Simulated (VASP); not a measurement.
A run of VASP 6.6.1:

File INCAR:

```
SYSTEM = Si2Mo
ALGO = Normal
EDIFF = 1E-6
EDIFFG = -0.01
ENCUT = 600
GGA = PS
IBRION = 2
ISIF = 4
ISMEAR = 0
LASPH = .True.
LCHARG = .False.
LREAL = .False.
LWAVE = .False.
NELM = 100
NSW = 50
PREC = Accurate
SIGMA = 0.1
```

File KPOINTS:

```
k-points
0
Gamma
  18 18 18
  0 0 0
```

File POSCAR:

```
Si2Mo
1.0
   -1.5789225192      1.5789225192      3.8711873621
    1.5789225192     -1.5789225192      3.8711873621
    1.5789225192      1.5789225192     -3.8711873621
Si Mo
2 1
Direct
    0.3350596646      0.3350596646      0.0000000000
    0.6649403354      0.6649403354      0.0000000000
    0.0000000000      0.0000000000      0.0000000000
```

Potentials or basis: VASP PAW PBE potentials, release 64 (Si, Mo_sv).

Command:

```console
$ cat potpaw_PBE.64/Si/POTCAR potpaw_PBE.64/Mo_sv/POTCAR > POTCAR
$ mpirun -np 1 vasp_std > vasp.out
```

Hardware: 1 thread of Intel(R) Xeon(R) Platinum 8488C (Sapphire Rapids) (shared host).

**Question.** How long does it take, and how much memory?

**Answer.** Run time: 13 min on 1 thread of Intel(R) Xeon(R) Platinum 8488C (Sapphire Rapids), on a shared host, peak memory 0.48 GiB. Counts: scf iterations 26, k points 480, ion steps 4.
